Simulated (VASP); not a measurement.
# CoO (R-3m) in VASP: further runs, part 2 of 2

VASP 6.6.1. The steps go on from the part before.

**3. Single point, PBE, collinear spin, ferromagnetic start**

File INCAR:

```
ALGO = Normal
EDIFF = 1E-6
ENCUT = 700
GGA = PE
GGA_COMPAT = F
ISIF = 2
ISMEAR = 0
ISPIN = 2
LASPH = T
LCHARG = F
LMAXMIX = 4
LORBIT = 11
LREAL = F
LWAVE = F
MAGMOM = 2 0
NBANDS = 22
NELM = 200
PREC = Accurate
SIGMA = 0.1
```

File KPOINTS:

```
k-points
0
Gamma
  11 11 11
```

File POSCAR:

```
CoO
1.0
    1.5054695445      0.8691832468      2.4399269062
   -1.5054695445      0.8691832468      2.4399269062
    0.0000000000     -1.7383664936      2.4399269062
Co O
1 1
Direct
    0.0000000000      0.0000000000      0.0000000000
    0.5000000000      0.5000000000      0.5000000000
```

Potentials or basis: VASP PAW PBE potentials, release 64 (Co_sv, O).

The run is started by

```console
$ cat potpaw_PBE.64/Co_sv/POTCAR potpaw_PBE.64/O/POTCAR > POTCAR
$ mpirun -np 1 vasp_std > vasp.out
```

OUTCAR:

```text
EDIFF = 1E-6
   ENCUT = 700
   GGA = PE
   ISIF = 2
   ISMEAR = 0
   ISPIN = 2
   LASPH = T
   LORBIT = 11
   LREAL = F
   NELM = 200
   PREC = Accurate

 ion  position               nearest neighbor table
   1  0.000  0.000  0.000-   2 2.12   2 2.12   2 2.12   2 2.12   2 2.12   2 2.12
   2  0.500  0.500  0.500-   1 2.12   1 2.12   1 2.12   1 2.12   1 2.12   1 2.12

  LATTYP: Found a trigonal (rhomboedric) cell.
 ALAT       =     2.9958573687
 COS(alpha) =     0.4949531368

  Lattice vectors:

 A1 = (   1.5054695445,   0.8691832468,   2.4399269062)
 A2 = (  -1.5054695445,   0.8691832468,   2.4399269062)
 A3 = (   0.0000000000,  -1.7383664936,   2.4399269062)

Analysis of symmetry for initial positions (statically):
=====================================================================
 Subroutine PRICEL returns:
 Original cell was already a primitive cell.

 Routine SETGRP: Setting up the symmetry group for a
[... 199 lines left out ...]
      6       5.7680      1.00000
[... 589 lines left out ...]
     21      36.7486      0.00000
     22      38.5409      0.00000

 [... further k-points ...]

 spin component 2

 k-point     1 :       0.0000    0.0000    0.0000
  band No.  band energies     occupation
      1     -84.7940      1.00000
      2     -48.1187      1.00000
      3     -48.1187      1.00000
      4     -48.1118      1.00000
      5     -10.7727      1.00000
      6       6.3786      1.00000
[... 589 lines left out ...]
     21      37.3376      0.00000
     22      39.1206      0.00000

 [... further k-points ...]
[... 5 lines left out ...]
  --------------------------------------------------------------------------------------
  -------------------------------------------------------------------------------------
  Total       -0.1081663     -0.1081663     -0.1758156      0.0000000      0.0000000      0.0000000
  in kB       -9.0467245     -9.0467245    -14.7047127      0.0000000      0.0000000      0.0000000
  external PRESSURE =     -10.9327205 kB  Pullay stress =       0.0000000 kB

 VOLUME and BASIS-vectors are now :
 -----------------------------------------------------------------------------
  energy-cutoff  :      700.00
  volume of cell :       19.16
      direct lattice vectors                 reciprocal lattice vectors
     1.505469544  0.869183247  2.439926906     0.332122295  0.191750896  0.136616114
    -1.505469544  0.869183247  2.439926906    -0.332122295  0.191750896  0.136616114
     0.000000000 -1.738366494  2.439926906     0.000000000 -0.383501793  0.136616114

 POSITION                                       TOTAL-FORCE (eV/Angst)
 -----------------------------------------------------------------------------------
      0.00000      0.00000      0.00000         0.000000      0.000000     -0.000000
      0.00000      0.00000      3.65989        -0.000000     -0.000000      0.000000
 -----------------------------------------------------------------------------------
    total drift:                                0.000000      0.000000      0.000000

  FREE ENERGIE OF THE ION-ELECTRON SYSTEM (eV)
  ---------------------------------------------------
  free  energy   TOTEN  =       -13.1412024137 eV

  energy  without entropy=      -13.1205697527  energy(sigma->0) =      -13.13088608

 total charge

# of ion       s       p       d       tot
------------------------------------------
    1        2.142   6.063   6.672  14.878
    2        1.551   3.434   0.000   4.985
--------------------------------------------------
tot          3.694   9.497   6.672  19.863

 magnetization (x)

# of ion       s       p       d       tot
------------------------------------------
    1        0.014   0.010   2.486   2.510
    2        0.029   0.263   0.000   0.292
--------------------------------------------------
tot          0.043   0.274   2.486   2.803
```

stdout:

```text
POSCAR found type information on POSCAR CoO
 POSCAR found :  2 types and       2 ions
 scaLAPACK will be used
 LDA part: xc-table for (Slater+PW92), standard interpolation
 POSCAR, INCAR and KPOINTS ok, starting setup
 FFT: planning ... GRIDC
 FFT: planning ... GRID_SOFT
 FFT: planning ... GRID
 WAVECAR not read
 entering main loop
```

Wall time 2.2 min (1 thread of Intel Xeon 6975P-C (Granite Rapids), shared host); peak memory 0.28 GiB.

Results:

- Free energy: -13.1412 eV
- Pressure: -1.1 GPa
- Net moment: 2.91 μB per cell
- Site moments: Co +2.51; O +0.29 μB
- Valence electrons inside the program's atomic spheres: Co 14.88; O 4.99

Stress tensor (GPa, compression positive):
```
-0.90  0.00  0.00
 0.00 -0.90  0.00
 0.00  0.00 -1.47
```

Caveat: a cell with one magnetic atom can't hold antiferromagnetic order, which such compounds often take; semilocal functionals often make such compounds metallic where correlation or magnetic order opens a gap, which also shifts bond lengths.

**4. Single point, PBE, collinear spin, ferromagnetic start**

This run uses another cell than the first one, of 9.39 Å³/atom.

File INCAR:

```
PREC = Accurate
ENCUT = 700
EDIFF = 1E-6
ISMEAR = -1
SIGMA = 0.05
LREAL = F
LASPH = T
NELM = 200
ALGO = Normal
ISIF = 2
LWAVE = F
LCHARG = F
ISPIN = 2
MAGMOM = 2 0
LORBIT = 11
LMAXMIX = 4
GGA = PE
NBANDS = 22
GGA_COMPAT = F
```

File KPOINTS:

```
regular mesh
0
Gamma
  11 11 11
```

File POSCAR:

```
CoO
1.0
    1.4953654176      0.8633496264      2.4235510644
   -1.4953654176      0.8633496264      2.4235510644
    0.0000000000     -1.7266992528      2.4235510644
Co O
1 1
Direct
    0.0000000000      0.0000000000      0.0000000000
    0.5000000000      0.5000000000      0.5000000000
```

The run is started by

```console
$ cat potpaw_PBE.64/Co_sv/POTCAR potpaw_PBE.64/O/POTCAR > POTCAR
$ mpirun -np 1 vasp_std > vasp.out
```

Run time: 5.3 min. Hardware: 1 thread of AMD EPYC 7R43 (Zen 3), shared host; peak memory 0.23 GiB.

Results (log left out):

```
Free energy                                           : -13.1445 eV
Pressure                                              : 2.4 GPa
Net moment                                            : 2.85 μB per cell
Site moments                                          : Co +2.47; O +0.28 μB
Valence electrons inside the program's atomic spheres : Co 14.89; O 4.99
```

Stress tensor (GPa, compression positive):
```
2.57 0.00 0.00
0.00 2.57 0.00
0.00 0.00 2.01
```

Levels at points of the mesh, in eV from the Fermi level:
Spin up:
| k point | band 10 | band 11 | band 12 | band 13 | band 14 | band 15 | band 16 | band 17 |
| --- | --- | --- | --- | --- | --- | --- | --- | --- |
| (0.00, 0.00, 0.00) | -3.26 | -3.11 | -3.11 | -3.06 | 1.08 | 16.85 | 18.18 | 18.18 |
Spin down:
```tsv
k point	band 7	band 8	band 9	band 10	band 11	band 12	band 13	band 14
(0.00, 0.00, 0.00)	-2.79	-2.74	-1.18	-1.18	-1.15	0.04	0.04	1.61
```

Caveat: a cell with one magnetic atom can't hold antiferromagnetic order, which such compounds often take; semilocal functionals often make such compounds metallic where correlation or magnetic order opens a gap, which also shifts bond lengths.

**5. The runs side by side**

| cell | smearing | gap on the mesh (eV) | pressure (GPa) | moment (μB) |
| --- | --- | --- | --- | --- |
| a = 2.996 Å, angles 60.3°, 2 atoms | fermi-dirac 0.05 eV | none | -1.5 | 2.90 |
| a = 2.996 Å, angles 60.3°, 2 atoms | gaussian 0.1 eV | none | -1.1 | 2.91 |
| a = 2.976 Å, angles 60.3°, 2 atoms | fermi-dirac 0.05 eV | none | 2.4 | 2.85 |

Alike in all rows: task single point; level PBE; potentials or basis VASP PAW PBE potentials, release 64 (Co_sv, O); spin collinear, ferromagnetic start; k mesh 11 × 11 × 11; cutoff (eV) 700.

Caveats: a cell with one magnetic atom can't hold antiferromagnetic order, which such compounds often take; semilocal functionals often make such compounds metallic where correlation or magnetic order opens a gap, which also shifts bond lengths.

Absolute energies hang on the potentials; compare differences alone.
